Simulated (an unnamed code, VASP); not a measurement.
# Os4C in VASP and in the unnamed code

```
Os C
1.0
     4.03090    0.00000    0.00000
     0.00000    4.03090    0.00000
     0.00000    0.00000    4.03090
Os C
4 1
Cartesian
  2.0154 0.0000 0.0000
  0.0000 2.0154 0.0000
  0.0000 0.0000 2.0154
  2.0154 2.0154 2.0154
  0.0000 0.0000 0.0000
```

Alike in both runs: task relaxation of cell and atoms; functional PBE; k mesh 10 × 10 × 10; occupations gaussian, width 0.1 eV; no spin polarisation.

|  | VASP | unnamed code |
| --- | --- | --- |
| version | VASP 6.6.1 | unnamed code |
| potentials or method | VASP PAW PBE potentials, release 64 (Os, C) | scalar-relativistic, plane waves, PAW |
| plane-wave cutoff (eV) | 600 | 420 |
| valence electrons in the cell | 36 | 68 |

|  | VASP | unnamed code | unnamed code less VASP |
| --- | --- | --- | --- |
| gap on the k mesh at the Fermi level, each at its own relaxed structure (eV) | none | none | - |
| relaxed volume (Å³/atom) | 13.13 | 13.07 | -0.060 |
| relaxed length of the cell vector where the two differ most in proportion (Å) | 4.034 | 4.028 | -0.0062 |

A gap of «none» marks a metal or a gap that the smearing closes. VASP's potentials hold 36 valence electrons a cell and the unnamed code's 68, so a difference there can come from the potentials and not from the codes.

Neither program's run includes spin-orbit coupling.

Time and hardware:

- unnamed code: 22 s of wall time on 1 thread of an Intel Xeon Platinum 8488C (Sapphire Rapids), started by `dft run input.yaml --threads 1 --pin off --max-ram 2560MiB --backend cpu --events-out ev --progress --plain --runs-dir out`.

Each run was timed once on a shared host, so it is rough. The unnamed code's time covers its whole relaxation, of 4 steps. The unnamed code was a development build.
